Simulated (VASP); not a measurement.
# K (P4/mmm) in VASP: a series of runs

K is run at these levels: PBEsol; tasks: single point.

All numbers are computed with VASP 6.6.1; they aren't measurements. Logs are shortened: lines on timing, memory, paths and dates and some standing lists are left out, and cuts for length are marked.

## (1) The cell of the first run

Symmetry: P4/mmm, No. 123, tetragonal system. Conventional cell: a = 9.943 Å, b = 9.943 Å, c = 4.266 Å, α = 90.00°, β = 90.00°, γ = 90.00°. Within 5.6 Å of K (site symmetry 4/mmm) lie 2 K at 4.27 Å.

## (2) Single point, PBEsol

Input file INCAR:

```
ALGO = Normal
EDIFF = 1E-6
ENCUT = 500
GGA = PS
GGA_COMPAT = False
ISIF = 2
ISMEAR = 0
LASPH = True
LCHARG = False
LREAL = False
LWAVE = False
NBANDS = 10
NELM = 120
PREC = Accurate
SIGMA = 0.1
```

Input file KPOINTS:

```
k-points
0
Gamma
  3 3 7
```

Input file POSCAR:

```
K
1.0
    9.9433780042      0.0000000000      0.0000000000
    0.0000000000      9.9433780042      0.0000000000
    0.0000000000      0.0000000000      4.2661506472
K
1
Direct
    0.0000000000      0.0000000000      0.0000000000
```

Potentials or basis: VASP PAW PBE potentials, release 64 (K_sv).

Command:

```sh
cat potpaw_PBE.64/K_sv/POTCAR > POTCAR
mpirun -np 1 vasp_std > vasp.out
```

OUTCAR:

```text
EDIFF = 1E-6
   ENCUT = 500
   GGA = PS
   ISIF = 2
   ISMEAR = 0
   LASPH = True
   LREAL = False
   NELM = 120
   PREC = Accurate

 ion  position               nearest neighbor table
   1  0.000  0.000  0.000-

  LATTYP: Found a simple tetragonal cell.
 ALAT       =     9.9433780042
 C/A-ratio  =     0.4290443997

  Lattice vectors:

 A1 = (   9.9433780042,   0.0000000000,   0.0000000000)
 A2 = (   0.0000000000,   9.9433780042,   0.0000000000)
 A3 = (   0.0000000000,   0.0000000000,   4.2661506472)

Analysis of symmetry for initial positions (statically):
=====================================================================
 Subroutine PRICEL returns:
 Original cell was already a primitive cell.

 Routine SETGRP: Setting up the symmetry group for a
 simple tetragonal supercell.

 Subroutine GETGRP returns: Found 16 space group operations
 (whereof 16 operations were pure point group operations)
 out of a pool of 16 trial point group operations.

The static configuration has the point symmetry D_4h.

Analysis of symmetry for dynamics (positions and initial velocities):
=====================================================================
 Subroutine PRICEL returns:
 Original cell was already a primitive cell.

 Routine SETGRP: Setting up the symmetry group for a
 simple tetragonal supercell.

 Subroutine GETGRP returns: Found 16 space group operations
 (whereof 16 operations were pure point group operations)
 out of a pool of 16 trial point group operations.

The dynamic configuration has the point symmetry D_4h.

 Subroutine INISYM returns: Found 16 space group operations
 (whereof 16 operations are pure point group operations),
 and found     1 'primitive' translations

----------------------------------------------------------------------------------------

                                     Primitive cell

  volume of cell :     421.7976

  direct lattice vectors                    reciprocal lattice vectors
     9.943378004  0.000000000  0.000000000     0.100569444  0.000000000  0.000000000
     0.000000000  9.943378004  0.000000000     0.000000000  0.100569444  0.000000000
     0.000000000  0.000000000  4.266150647     0.000000000  0.000000000  0.234403349

  length of vectors
     9.943378004  9.943378004  4.266150647     0.100569444  0.100569444  0.234403349

  position of ions in fractional coordinates (direct lattice)
     0.000000000  0.000000000  0.000000000

  ion indices of the primitive-cell ions
   primitive index   ion index
                 1           1

----------------------------------------------------------------------------------------

 KPOINTS: k-points

Automatic generation of k-mesh.
 Grid dimensions read from file:
 generate k-points for:    3    3    7

 Generating k-lattice:

  Cartesian coordinates                     Fractional coordinates (reciprocal lattice)
     0.033523148  0.000000000  0.000000000     0.333333333  0.000000000  0.000000000
     0.000000000  0.033523148  0.000000000     0.000000000  0.333333333  0.000000000
     0.000000000  0.000000000  0.033486193     0.000000000  0.000000000  0.142857143

  Length of vectors
     0.033523148  0.033523148  0.033486193

  Shift w.r.t. Gamma in fractional coordinates (k-lattice)
     0.000000000  0.000000000  0.000000000

 Subroutine IBZKPT returns following result:
 ===========================================

 Found     12 irreducible k-points:

 Following reciprocal coordinates:
            Coordinates               Weight
  0.000000  0.000000  0.000000      1.000000
  0.333333  0.000000  0.000000      4.000000
  0.333333  0.333333  0.000000      4.000000
  0.000000  0.000000  0.142857      2.000000
  0.333333  0.000000  0.142857      8.000000
  0.333333  0.333333  0.142857      8.000000
  0.000000  0.000000  0.285714      2.000000
  0.333333  0.000000  0.285714      8.000000
  0.333333  0.333333  0.285714      8.000000
  0.000000  0.000000  0.428571      2.000000
  0.333333  0.000000  0.428571      8.000000
  0.333333  0.333333  0.428571      8.000000
   k-points           NKPTS =     12   k-points in BZ     NKDIM =     12   number of bands    NBANDS=     10
   number of dos      NEDOS =    301   number of ions     NIONS =      1
   total plane-waves  NPLWV = 204800
   dimension x,y,z NGX =    80 NGY =   80 NGZ =   32
   dimension x,y,z NGXF=   160 NGYF=  160 NGZF=   64
   ions per type =               1
   NGX,Y,Z   is equivalent  to a cutoff of  13.38, 13.38, 12.47 a.u.
   NGXF,Y,Z  is equivalent  to a cutoff of  26.75, 26.75, 24.94 a.u.
 SYSTEM =  unknown system
   PREC   = accura    normal or accurate (medium, high low for compatibility)
   ISTART =      0    job   : 0-new  1-cont  2-samecut
   ICHARG =      2    charge: 1-file 2-atom 10-const
   ISPIN  =      1    spin polarized calculation?
   LNONCOLLINEAR =      F non collinear calculations
   LSORBIT =      F    spin-orbit coupling
   LASPH  =      T    aspherical Exc in radial PAW
   ENCUT  =  500.0 eV  36.75 Ry    6.06 a.u.  18.13 18.13  7.78*2*pi/ulx,y,z
   NELM   =    120;   NELMIN=  2; NELMDL= -5     # of ELM steps
   EDIFF  = 0.1E-05   stopping-criterion for ELM
   LREAL  =      F    real-space projection
   EDIFFG = 0.1E-04   stopping-criterion for IOM
   NSW    =      0    number of steps for IOM
   IBRION =     -1    ionic relax: 0-MD 1-quasi-New 2-CG
   NFREE  =      0    steps in history (QN), initial steepest desc. (CG)
   ISIF   =      2    stress and relaxation
   ISYM   =      2    0-nonsym 1-usesym 2-fastsym
   POTIM  = 0.5000    time-step for ionic-motion
   TEBEG  =    0.0;   TEEND  =   0.0 temperature during run
   PSTRESS=    0.0 pullay stress
   NELECT =       9.0000    total number of electrons
   NUPDOWN=      -1.0000    fix difference up-down
   EMIN   =  10.00;   EMAX   =-10.00  energy-range for DOS
   EFERMI =   0.00;   METHOD = LEGACY
   ISMEAR =     0;   SIGMA  =   0.10  broadening in eV -4-tet -1-fermi 0-gaus
   EFERMI_NEDOS =   21; number of points for ismear=-14 and -15
   IALGO  =     38    algorithm
   IMIX   =      4    mixing-type and parameters
     AMIX     =   0.40;   BMIX     =  1.00
     AMIX_MAG =   1.60;   BMIX_MAG =  1.00
  volume/ion in A,a.u.               =     421.80      2846.43
  Fermi-wavevector in a.u.,A,eV,Ry     =   0.454068  0.858064  2.805220  0.206178
  Thomas-Fermi vector in A             =   1.436860
   LORBIT       =      0    0 simple, 1 ext, 2 COOP (PROOUT), +10 PAW based schemes
   GGA     = PS    functional components
   LHFCALC =     F    Hartree Fock is set to
   AEXX    =    0.0000 exact exchange contribution
   IVDW    =     0    specifies the selected vdW correction
   LEPSILON=     F    determine dielectric tensor
   LRPA    =     F    only Hartree local field effects (RPA)
 non-spin polarized calculation
 Gauss-broadening in eV      SIGMA  =   0.10
  energy-cutoff  :      500.00
  volume of cell :      421.80
 maximum number of plane-waves:     10730
 NGX is ok and might be reduce to    80

 number of electron       8.9999999 magnetization

 Free energy of the ion-electron system (eV)
  ---------------------------------------------------
  ext. energy  EPLUGINS =         0.00000000
  ---------------------------------------------------
  free energy    TOTEN  =        -0.58337830 eV

  energy without entropy =       -0.57109428  energy(sigma->0) =       -0.57723629

 E-fermi :  -1.8353     XC(G=0):  -2.0706

 val. band max:       -2.3509354638   @ k =   0.3333   0.3333   0.1429
 cond. band min:      -1.8276363527   @ k =   0.0000   0.0000   0.2857
 fundamental gap:      0.5232991111
 Fermi energy:        -1.8353058874

 k-point     1 :       0.0000    0.0000    0.0000
  band No.  band energies     occupation
      1     -34.4426      2.00000
      2     -17.9927      2.00000
      3     -17.9927      2.00000
      4     -17.9090      2.00000
      5      -2.6095      2.00000
      6      -0.5680      0.00000
      7      -0.5680      0.00000
      8      -0.0526      0.00000
      9       0.1768      0.00000
     10       0.7826      0.00000

 k-point     2 :       0.3333    0.0000    0.0000
  band No.  band energies     occupation
      1     -34.4426      2.00000
      2     -17.9927      2.00000
      3     -17.9927      2.00000
      4     -17.9090      2.00000
      5      -2.5820      2.00000
      6      -0.9002      0.00000
      7      -0.5296      0.00000
      8       0.1234      0.00000
      9       0.5677      0.00000
     10       0.6681      0.00000

 k-point     3 :       0.3333    0.3333    0.0000
  band No.  band energies     occupation
      1     -34.4426      2.00000
      2     -17.9927      2.00000
      3     -17.9927      2.00000
      4     -17.9090      2.00000
      5      -2.5556      2.00000
      6      -0.8550      0.00000
      7      -0.8326      0.00000
      8       0.2014      0.00000
      9       0.6660      0.00000
     10       0.7485      0.00000

 k-point     4 :       0.0000    0.0000    0.1429
  band No.  band energies     occupation
      1     -34.4417      2.00000
      2     -17.9910      2.00000
      3     -17.9910      2.00000
      4     -17.9264      2.00000
      5      -2.4074      2.00000
      6      -0.4450      0.00000
      7      -0.4450      0.00000
      8       0.1346      0.00000
      9       0.3380      0.00000
     10       0.9313      0.00000
[... 66 lines left out ...]
 k-point    10 :       0.0000    0.0000    0.4286
  band No.  band energies     occupation
      1     -34.4381      2.00000
      2     -17.9956      2.00000
      3     -17.9838      2.00000
      4     -17.9838      2.00000
      5      -0.9457      0.00000
      6       0.1897      0.00000
      7       0.3283      0.00000
      8       0.3283      0.00000
      9       1.5449      0.00000
     10       1.6490      0.00000

 k-point    11 :       0.3333    0.0000    0.4286
  band No.  band energies     occupation
      1     -34.4381      2.00000
      2     -17.9956      2.00000
      3     -17.9838      2.00000
      4     -17.9838      2.00000
      5      -0.9128      0.00000
      6       0.1917      0.00000
      7       0.2327      0.00000
      8       0.3410      0.00000
      9       1.3067      0.00000
     10       1.6797      0.00000

 k-point    12 :       0.3333    0.3333    0.4286
  band No.  band energies     occupation
      1     -34.4381      2.00000
      2     -17.9956      2.00000
      3     -17.9838      2.00000
      4     -17.9838      2.00000
      5      -0.8812      0.00000
      6       0.2117      0.00000
      7       0.2193      0.00000
      8       0.2724      0.00000
      9       1.3479      0.00000
     10       1.3690      0.00000

------------------------ aborting loop because EDIFF is reached ----------------------------------------

  FORCE on cell =-STRESS in cart. coord.  units (eV):
  Direction    XX          YY          ZZ          XY          YZ          ZX
  --------------------------------------------------------------------------------------
  -------------------------------------------------------------------------------------
  Total       -0.0167992     -0.0167992     -0.0651635      0.0000000      0.0000000      0.0000000
  in kB       -0.0638111     -0.0638111     -0.2475202      0.0000000      0.0000000      0.0000000
  external PRESSURE =      -0.1250474 kB  Pullay stress =       0.0000000 kB

 VOLUME and BASIS-vectors are now :
 -----------------------------------------------------------------------------
  energy-cutoff  :      500.00
  volume of cell :      421.80
      direct lattice vectors                 reciprocal lattice vectors
     9.943378004  0.000000000  0.000000000     0.100569444  0.000000000  0.000000000
     0.000000000  9.943378004  0.000000000     0.000000000  0.100569444  0.000000000
     0.000000000  0.000000000  4.266150647     0.000000000  0.000000000  0.234403349

 POSITION                                       TOTAL-FORCE (eV/Angst)
 -----------------------------------------------------------------------------------
      0.00000      0.00000      0.00000         0.000000      0.000000      0.000000
 -----------------------------------------------------------------------------------
    total drift:                               -0.000000      0.000000      0.000000

  FREE ENERGIE OF THE ION-ELECTRON SYSTEM (eV)
  ---------------------------------------------------
  free  energy   TOTEN  =        -0.5833783046 eV

  energy  without entropy=       -0.5710942758  energy(sigma->0) =       -0.57723629
```

It took 56 s on 1 thread of Intel Xeon 8481C, shared host; peak memory 0.46 GiB.

What came out:

```yaml
Free_energy: -0.5834 eV
Pressure: 0.0 GPa
Band_gap_on_the_k_mesh: zero (an odd number of electrons rules out a gap without spin polarisation)
```

Levels at points of the mesh, in eV from the Fermi level:
```tsv
k point	band 1	band 2	band 3	band 4	band 5	band 6	band 7	band 8
(0.00, 0.00, 0.00)	-32.61	-16.16	-16.16	-16.07	-0.77	1.27	1.27	1.78
```

Caveat: the PAW data sets were made with another functional, which shifts forces and pressure a little.

## (3) Single point, PBEsol

This run uses another cell than the first one.

Input file INCAR:

```
  ALGO = Normal
  EDIFF = 1E-6
  ENCUT = 500
  GGA = PS
  GGA_COMPAT = F
  ISIF = 2
  ISMEAR = 0
  LASPH = T
  LCHARG = F
  LREAL = F
  LWAVE = F
  NBANDS = 10
  NELM = 120
  PREC = Accurate
  SIGMA = 0.1
```

KPOINTS is that of step 2.

Input file POSCAR:

```
K
1.0
   10.2122471903      0.0000000000      0.0000000000
    0.0000000000     10.2122471903      0.0000000000
    0.0000000000      0.0000000000      4.3815074658
K
1
Direct
    0.0000000000      0.0000000000      0.0000000000
```

Potentials or basis: VASP PAW PBE potentials, release 64 (K_sv).

Command:

```sh
cat potpaw_PBE.64/K_sv/POTCAR > POTCAR
mpirun -np 1 vasp_std > vasp.out
```

OUTCAR:

```text
EDIFF = 1E-6
   ENCUT = 500
   GGA = PS
   ISIF = 2
   ISMEAR = 0
   LASPH = T
   LREAL = F
   NELM = 120
   PREC = Accurate

 ion  position               nearest neighbor table
   1  0.000  0.000  0.000-

  LATTYP: Found a simple tetragonal cell.
 ALAT       =    10.2122471903
 C/A-ratio  =     0.4290443997

  Lattice vectors:

 A1 = (  10.2122471903,   0.0000000000,   0.0000000000)
 A2 = (   0.0000000000,  10.2122471903,   0.0000000000)
 A3 = (   0.0000000000,   0.0000000000,   4.3815074658)

Analysis of symmetry for initial positions (statically):
=====================================================================
 Subroutine PRICEL returns:
 Original cell was already a primitive cell.

 Routine SETGRP: Setting up the symmetry group for a
 simple tetragonal supercell.

 Subroutine GETGRP returns: Found 16 space group operations
 (whereof 16 operations were pure point group operations)
 out of a pool of 16 trial point group operations.

The static configuration has the point symmetry D_4h.

Analysis of symmetry for dynamics (positions and initial velocities):
=====================================================================
 Subroutine PRICEL returns:
 Original cell was already a primitive cell.

 Routine SETGRP: Setting up the symmetry group for a
 simple tetragonal supercell.

 Subroutine GETGRP returns: Found 16 space group operations
 (whereof 16 operations were pure point group operations)
 out of a pool of 16 trial point group operations.

The dynamic configuration has the point symmetry D_4h.

 Subroutine INISYM returns: Found 16 space group operations
 (whereof 16 operations are pure point group operations),
 and found     1 'primitive' translations

----------------------------------------------------------------------------------------

                                     Primitive cell

[... 97 lines left out ...]
  Fermi-wavevector in a.u.,A,eV,Ry     =   0.442113  0.835473  2.659452  0.195464
  Thomas-Fermi vector in A             =   1.417819
   LORBIT       =      0    0 simple, 1 ext, 2 COOP (PROOUT), +10 PAW based schemes
   GGA     = PS    functional components
   LHFCALC =     F    Hartree Fock is set to
   AEXX    =    0.0000 exact exchange contribution
   IVDW    =     0    specifies the selected vdW correction
   LEPSILON=     F    determine dielectric tensor
   LRPA    =     F    only Hartree local field effects (RPA)
 non-spin polarized calculation
 Gauss-broadening in eV      SIGMA  =   0.10
  energy-cutoff  :      500.00
  volume of cell :      456.95
 maximum number of plane-waves:     11624
 NGX is ok and might be reduce to    80

 number of electron       9.0000002 magnetization

 Free energy of the ion-electron system (eV)
  ---------------------------------------------------
  ext. energy  EPLUGINS =         0.00000000
  ---------------------------------------------------
  free energy    TOTEN  =        -0.57920826 eV

  energy without entropy =       -0.56674089  energy(sigma->0) =       -0.57297457

 E-fermi :  -1.8811     XC(G=0):  -1.9787

 val. band max:       -2.3681804005   @ k =   0.3333   0.3333   0.1429
 cond. band min:      -1.8663777922   @ k =   0.0000   0.0000   0.2857
 fundamental gap:      0.5018026083
 Fermi energy:        -1.8811302637

 k-point     1 :       0.0000    0.0000    0.0000
  band No.  band energies     occupation
      1     -34.4932      2.00000
      2     -18.0431      2.00000
      3     -18.0431      2.00000
      4     -17.9656      2.00000
      5      -2.6048      2.00000
      6      -0.6082      0.00000
      7      -0.6082      0.00000
      8      -0.0778      0.00000
      9       0.1626      0.00000
     10       0.7323      0.00000
[... 131 lines left out ...]
 k-point    12 :       0.3333    0.3333    0.4286
  band No.  band energies     occupation
      1     -34.4901      2.00000
      2     -18.0364      2.00000
      3     -18.0364      2.00000
      4     -18.0323      2.00000
      5      -0.9749      0.00000
      6       0.1214      0.00000
      7       0.1800      0.00000
      8       0.1803      0.00000
      9       1.2392      0.00000
     10       1.2569      0.00000

------------------------ aborting loop because EDIFF is reached ----------------------------------------

  FORCE on cell =-STRESS in cart. coord.  units (eV):
  Direction    XX          YY          ZZ          XY          YZ          ZX
  --------------------------------------------------------------------------------------
  -------------------------------------------------------------------------------------
  Total       -0.0139416     -0.0139416     -0.2110868      0.0000000      0.0000000      0.0000000
  in kB       -0.0488828     -0.0488828     -0.7401257      0.0000000      0.0000000      0.0000000
  external PRESSURE =      -0.2792971 kB  Pullay stress =       0.0000000 kB

 VOLUME and BASIS-vectors are now :
 -----------------------------------------------------------------------------
  energy-cutoff  :      500.00
  volume of cell :      456.95
      direct lattice vectors                 reciprocal lattice vectors
    10.212247190  0.000000000  0.000000000     0.097921641  0.000000000  0.000000000
     0.000000000 10.212247190  0.000000000     0.000000000  0.097921641  0.000000000
     0.000000000  0.000000000  4.381507466     0.000000000  0.000000000  0.228231952

 POSITION                                       TOTAL-FORCE (eV/Angst)
 -----------------------------------------------------------------------------------
      0.00000      0.00000      0.00000         0.000000      0.000000      0.000000
 -----------------------------------------------------------------------------------
    total drift:                               -0.000000      0.000000      0.000000

  FREE ENERGIE OF THE ION-ELECTRON SYSTEM (eV)
  ---------------------------------------------------
  free  energy   TOTEN  =        -0.5792082553 eV

  energy  without entropy=       -0.5667408898  energy(sigma->0) =       -0.57297457
```

Wall time 2 min (1 thread of Intel Xeon 8481C, shared host); peak memory 0.47 GiB.

What came out:

```
Free energy            : -0.5792 eV
Pressure               : 0.0 GPa
Band gap on the k mesh : zero (an odd number of electrons rules out a gap without spin polarisation)
```

Caveat: the PAW data sets were made with another functional, which shifts forces and pressure a little.

The gap in the log of VASP goes by the Fermi energy; the results here count the filled bands.